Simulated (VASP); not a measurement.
Set up this calculation in VASP 6.6.1, as the native input.

```
Task                    : single point
Functional              : PBEsol
Potentials or basis     : VASP PAW PBE potentials, release 64 (Bi_d, S)
Cutoff                  : 400 eV
k mesh                  : 5 × 5 × 2, shifted
Occupations             : fermi-dirac, width 0.1308 eV
Spin                    : no spin polarisation
Dipole correction       : no
k mesh for the DOS      : 8 × 8 × 3
Occupations for the DOS : tetrahedron
Further INCAR settings  : ALGO = Normal; EDIFF = 1e-06
```

Crystal: Bi3S4.

```
Bi S
1.0
     4.15474   -0.04065    0.11820
    -2.11257    3.49526   -0.06211
    -1.71190    1.16756   12.67206
Bi S
3 4
Cartesian
  0.0746 0.0748 0.1585
  -0.2977 2.2876 3.6387
  0.2547 2.1438 9.0296
  -2.0044 3.4550 5.2923
  2.2354 0.8814 7.7265
  -1.6692 3.4112 10.8446
  1.9770 1.3256 2.0178
```

These files were run (other wordings do the same):

POSCAR

```
Bi3S4
1.0
    4.1547440000     -0.0406460000      0.1182020000
   -2.1125730000      3.4952590000     -0.0621060000
   -1.7119040000      1.1675650000     12.6720640000
Bi S
3 4
Direct
    0.0320060000      0.0176530000      0.0122950000
    0.3325600000      0.5625550000      0.2868010000
    0.5482080000      0.3827880000      0.7093200000
    0.1227910000      0.8494000000      0.4206560000
    0.8169750000      0.0604500000      0.6024030000
    0.3036850000      0.6934280000      0.8563500000
    0.7102430000      0.3359920000      0.1542500000
```

INCAR.step1

```
PREC     = Accurate       # precision mode
ENCUT    = 400            # plane-wave cutoff, eV
EDIFF    = 1E-6           # SCF threshold, eV
ISMEAR   = -1             # smearing method
SIGMA    = 0.1308         # smearing width, eV
LREAL    = F              # projectors in reciprocal space
LASPH    = T              # aspherical terms in the spheres
NELM     = 120            # most SCF steps
ALGO     = Normal         # electronic algorithm
ISIF     = 2              # what is computed and relaxed
LWAVE    = F              # write WAVECAR
LCHARG   = T              # write CHGCAR
GGA      = PS             # functional
NBANDS   = 44             # bands
GGA_COMPAT= F            
NEDOS    = 2001           # points of the DOS
LORBIT   = 11             # projections on sites
```

KPOINTS.step1

```
Automatic mesh
0
Gamma
  5 5 2
  0 0.5 0
```

INCAR.step2

```
PREC     = Accurate       # precision mode
ENCUT    = 400            # plane-wave cutoff, eV
EDIFF    = 1E-6           # SCF threshold, eV
ISMEAR   = -5             # smearing method
SIGMA    = 0.1308         # smearing width, eV
LREAL    = F              # projectors in reciprocal space
LASPH    = T              # aspherical terms in the spheres
NELM     = 120            # most SCF steps
ALGO     = Normal         # electronic algorithm
ISIF     = 2              # what is computed and relaxed
LWAVE    = F              # write WAVECAR
LCHARG   = F              # write CHGCAR
GGA      = PS             # functional
LORBIT   = 11             # projections on sites
NEDOS    = 2001           # points of the DOS
ICHARG   = 11             # starting density
GGA_COMPAT= F
```

KPOINTS.step2

```
regular mesh
0
Gamma
  8 8 3
```

Potentials or basis: VASP PAW PBE potentials, release 64 (Bi_d, S).

The run is started by

```console
$ cat potpaw_PBE.64/Bi_d/POTCAR potpaw_PBE.64/S/POTCAR > POTCAR
$ cp INCAR.step1 INCAR
$ cp KPOINTS.step1 KPOINTS
$ mpirun -np 1 vasp_std > vasp.out
$ cp INCAR.step2 INCAR
$ cp KPOINTS.step2 KPOINTS
$ mpirun -np 1 vasp_std > vasp.out
```

It gave:

```
Valence electrons inside the program's atomic spheres : Bi 12.55, 12.62, 12.63; S 3.59, 3.63, 3.61, 3.64
```

Caveat: an odd number of electrons without spin polarisation forces a metal; a magnetic or distorted state may lie lower.

Wall time 14 min on 1 thread of Oxide Virtual Turin-like Processor, on a shared host, peak memory 0.46 GiB.
